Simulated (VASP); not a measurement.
A run of VASP 6.6.1:

The input POSCAR:

```
InAs
1.0
    0.0314974636      3.0555420319      3.0555420319
    3.0555420319      0.0314974636      3.0555420319
    3.0555420319      3.0555420319      0.0314974636
In As
1 1
Direct
    0.0008427780      0.0008427780      0.0008427780
    0.2491572220      0.2491572220      0.2491572220
```

INCAR.step1

```
  ALGO = Normal
  EDIFF = 1E-4
  ENCUT = 520
  GGA = PE
  ISMEAR = -1
  LASPH = True
  LCHARG = False
  LREAL = False
  LWAVE = True
  NBANDS = 16
  NELM = 80
  PREC = Accurate
  SIGMA = 0.02
```

INCAR.step2

```
  ALGO = Normal
  EDIFF = 1E-6
  ENCUT = 520
  ISIF = 2
  ISMEAR = -1
  ISTART = 1
  LASPH = True
  LCHARG = False
  LMIXTAU = True
  LREAL = False
  LWAVE = False
  METAGGA = R2SCAN
  NBANDS = 16
  NELM = 80
  PREC = Accurate
  SIGMA = 0.02
```

KPOINTS

```
k-points
0
Gamma
  8 8 8
```

Potentials or basis: VASP PAW PBE potentials, release 64 (In_d, As).

Launch:

```sh
$ cat potpaw_PBE.64/In_d/POTCAR potpaw_PBE.64/As/POTCAR > POTCAR
$ cp INCAR.step1 INCAR
$ mpirun -np 1 vasp_std > vasp.out
$ cp INCAR.step2 INCAR
$ mpirun -np 1 vasp_std > vasp.out
```

Hardware: 1 thread of Intel Xeon 8259CL, on a shared host.

**Question.** Estimate the wall time of this run.

**Answer.** It took 4 min on 1 thread of Intel Xeon 8259CL, with other jobs on the host, peak memory 0.22 GiB. Counts: k points 65.
